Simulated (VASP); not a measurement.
# Ba2Tl5V3O12 (P1) in VASP: further runs, part 2 of 2

VASP 6.6.1.

### 3 Single point, PBE, collinear spin, ferromagnetic start

Contents of POSCAR:

```
Ba2Tl5V3O12
1.0
    6.0437000000      0.0954900000     -0.4538500000
   -2.5758800000      5.5423000000      0.0296100000
   -1.2131500000     -2.0613200000     13.9219600000
Ba V Tl O
2 3 5 12
Direct
    0.8825100000      0.0156100000      0.4732000000
    0.5788600000      0.7968800000      0.8892200000
    0.2693600000      0.1058000000      0.9846800000
    0.1162900000      0.5582000000      0.3391400000
    0.6080700000      0.3069600000      0.6655200000
    0.4836100000      0.2899100000      0.3837300000
    0.0831100000      0.0748500000      0.7486900000
    0.7727900000      0.8939800000      0.1771900000
    0.2979100000      0.6659900000      0.6010700000
    0.9720100000      0.4663600000      0.0474000000
    0.0245800000      0.0564700000      0.0435400000
    0.1636900000      0.8697500000      0.8875400000
    0.3358500000      0.3728900000      0.9381800000
    0.5330800000      0.1024200000      0.0489200000
    0.4267400000      0.6776200000      0.4006300000
    0.9519700000      0.6420200000      0.4121100000
    0.0069600000      0.2404100000      0.3256500000
    0.0837300000      0.6486500000      0.2303200000
    0.8589000000      0.3321400000      0.6165200000
    0.6367300000      0.5816300000      0.7239000000
    0.5634300000      0.0992000000      0.7442300000
    0.3498400000      0.2022600000      0.5686200000
```

Contents of INCAR.step1:

```
SYSTEM = Ba2Tl5V3O12
ALGO = Normal ; EDIFF = 1E-6
ENCUT = 520 ; GGA = PE
ISIF = 2 ; ISMEAR = -1
ISPIN = 2 ; KPAR = 4
LASPH = .TRUE. ; LCHARG = .TRUE.
LMAXMIX = 4 ; LREAL = .FALSE.
LWAVE = .FALSE. ; MAGMOM = 0 0 2 2 2 0 0 0 0 0 0 0 0 0 0 0 0 0 0 0 0 0
NBANDS = 119 ; NELM = 100
PREC = Accurate ; SIGMA = 0.05
```

Contents of KPOINTS.step1:

```
k-points
0
G
  5 5 2
  0 0 0
```

Contents of INCAR.step2:

```
SYSTEM = Ba2Tl5V3O12
ALGO = Normal ; EDIFF = 1E-6
ENCUT = 520 ; GGA = PE
ICHARG = 11 ; ISIF = 2
ISMEAR = -5 ; ISPIN = 2
KPAR = 4 ; LASPH = .TRUE.
LCHARG = .FALSE. ; LMAXMIX = 4
LORBIT = 11 ; LREAL = .FALSE.
LWAVE = .FALSE. ; MAGMOM = 0 0 2 2 2 0 0 0 0 0 0 0 0 0 0 0 0 0 0 0 0 0
NBANDS = 119 ; NEDOS = 2001
NELM = 100 ; PREC = Accurate
SIGMA = 0.05
```

Contents of KPOINTS.step2:

```
k-points
0
G
  8 8 3
  0 0 0
```

Potentials or basis: VASP PAW PBE potentials, release 64 (Ba_sv, V_sv, Tl_d, O).

Run with:

```bash
$ cat potpaw_PBE.64/Ba_sv/POTCAR potpaw_PBE.64/V_sv/POTCAR potpaw_PBE.64/Tl_d/POTCAR potpaw_PBE.64/O/POTCAR > POTCAR
$ cp INCAR.step1 INCAR
$ cp KPOINTS.step1 KPOINTS
$ mpirun -np 4 vasp_std > vasp.out
$ cp INCAR.step2 INCAR
$ cp KPOINTS.step2 KPOINTS
$ mpirun -np 4 vasp_std > vasp.out
```

OUTCAR:

```text
SYSTEM = Ba2Tl5V3O12
   EDIFF = 1E-6
   ENCUT = 520
   GGA = PE
   ICHARG = 11
   ISIF = 2
   ISMEAR = -5
   ISPIN = 2
   LASPH = .TRUE.
   LORBIT = 11
   LREAL = .FALSE.
   NELM = 100
   PREC = Accurate

 ion  position               nearest neighbor table
   1  0.883  0.016  0.473-  16 2.58  17 2.64  22 2.65  15 2.65  19 2.73   6 3.60   9 3.81   6 3.82
                             7 3.82   6 4.05   8 4.08   9 4.12   9 4.22
   2  0.579  0.797  0.889-  13 2.63  20 2.72  12 2.72  21 2.90  14 2.92  11 2.92   3 3.48   3 3.77
                             7 3.81   8 3.97  10 4.01   9 4.02  10 4.22   7 4.26   7 4.32
   3  0.269  0.106  0.985-  14 1.71  12 1.73  13 1.73  11 1.75   7 3.30   2 3.48  10 3.50   2 3.77

   4  0.116  0.558  0.339-  18 1.69  16 1.72  15 1.75  17 1.76   6 3.28
   5  0.608  0.307  0.666-  19 1.73  20 1.73  21 1.73  22 1.75   7 3.37   9 3.51
   6  0.484  0.290  0.384-  15 2.53  16 2.71  17 2.75  22 2.89   4 3.28   1 3.60   1 3.82   1 4.05

   7  0.083  0.075  0.749-  12 2.51  21 2.87  13 2.89  19 3.04   3 3.30   5 3.37   2 3.81   1 3.82
                             9 3.85   2 4.26   2 4.32
   8  0.773  0.894  0.177-  17 2.58  11 2.63  14 2.84  18 2.90  10 3.75  10 3.94   2 3.97   1 4.08
[... 5 lines left out ...]
  11  0.025  0.056  0.044-   3 1.75   8 2.63  10 2.65   2 2.92
  12  0.164  0.870  0.888-   3 1.73   7 2.51   2 2.72
[... 2983 lines left out ...]
      2     -62.3081      1.00000
      3     -62.2803      1.00000
      4     -36.4002      1.00000
      5     -36.3928      1.00000
      6     -36.3579      1.00000
[... 2701 lines left out ...]
    109       5.6398      0.00000
    110       5.7033      0.00000

 [... further k-points ...]

 [bands above 110 left out]

------------------------ aborting loop because EDIFF is reached ----------------------------------------

  FORCE on cell =-STRESS in cart. coord.  units (eV):
  Direction    XX          YY          ZZ          XY          YZ          ZX
  --------------------------------------------------------------------------------------
  -------------------------------------------------------------------------------------
  Total        1.6226084      1.5960470      1.5165657     -0.0313971      0.0824821     -0.1506616
  in kB        5.5948759      5.5032902      5.2292325     -0.1082597      0.2844045     -0.5194924
  external PRESSURE =       5.4424662 kB  Pullay stress =       0.0000000 kB

 VOLUME and BASIS-vectors are now :
 -----------------------------------------------------------------------------
  energy-cutoff  :      520.00
  volume of cell :      464.66
      direct lattice vectors                 reciprocal lattice vectors
     6.043700000  0.095490000 -0.453850000     0.166188117  0.077100451  0.025897202
    -2.575880000  5.542300000  0.029610000    -0.000847672  0.179894629  0.026561780
    -1.213150000 -2.061320000 13.921960000     0.005419465  0.002130832  0.072616711

 POSITION                                       TOTAL-FORCE (eV/Angst)
 -----------------------------------------------------------------------------------
      4.71935     -0.80463      6.18781        -0.073970      0.039081      0.034262
      0.36703      2.63886     12.14057         0.065508      0.051214      0.001412
      0.16084     -1.41764     13.58956        -0.031997      0.018800      0.034399
     -1.14646      2.40574      4.68524         0.025036     -0.019693      0.043060
      2.07692      0.38748      8.99846        -0.002188      0.016924     -0.011075
      1.71050      0.86196      5.13137         0.000616      0.000766     -0.003652
     -0.59879     -1.12051     10.38773        -0.002417      0.001570     -0.000842
      2.15277      4.66325      2.14257         0.002027      0.001632     -0.002145
     -0.64422      2.48057      8.25259        -0.000486      0.002726      0.004736
      4.61575      2.57982      0.23256        -0.000128      0.003245      0.004949
     -0.04973      0.22557      0.59668        -0.092649     -0.023781      0.090666
     -2.32780      3.00654     12.30776        -0.058492     -0.089632     -0.108933
     -0.06890      0.16485     12.91992        -0.034667      0.033458     -0.028307
      2.89861      0.51771      0.4421
```

Run time: 1.9 h. Hardware: 4 MPI ranks of AMD EPYC 7R13 (Zen 3), shared host; peak memory 5.7 GiB.

What came out:

```yaml
Net_moment: 0.00 μB per cell
Valence_electrons_inside_the_program's_atomic_spheres: Ba 7.91, 7.85; V 12.12, 12.11, 12.07; Tl 11.13, 11.10, 11.12, 11.11 (each value once); O 4.97, 4.99, 4.98, 5.00 (each value once)
```

Levels at points of the mesh, in eV from the valence-band top:
Spin up:
```
           k point  band 94  band 95  band 96  band 97  band 98  band 99  band 100  band 101  band 102  band 103
(0.00, 0.00, 0.00)    -0.57    -0.53    -0.38    -0.24    -0.13     3.08      3.26      3.37      3.53      3.59
(0.50, 0.00, 0.00)    -0.53    -0.43    -0.39    -0.23    -0.04     3.22      3.35      3.40      3.45      3.51
(0.00, 0.50, 0.00)    -0.54    -0.49    -0.41    -0.15    -0.10     3.16      3.37      3.41      3.44      3.58
(0.50, 0.50, 0.00)    -0.55    -0.46    -0.38    -0.13     0.00     2.93      3.30      3.38      3.51      3.55
```
Spin down:
```
           k point  band 96  band 97  band 98  band 99  band 100  band 101
(0.00, 0.00, 0.00)    -0.38    -0.24    -0.13     3.08      3.26      3.37
(0.50, 0.00, 0.00)    -0.39    -0.23    -0.04     3.22      3.35      3.40
(0.00, 0.50, 0.00)    -0.41    -0.15    -0.10     3.16      3.37      3.41
(0.50, 0.50, 0.00)    -0.38    -0.13     0.00     2.93      3.30      3.38
```

Caveat: spin-orbit coupling is left out, which moves the levels of the heavy elements.
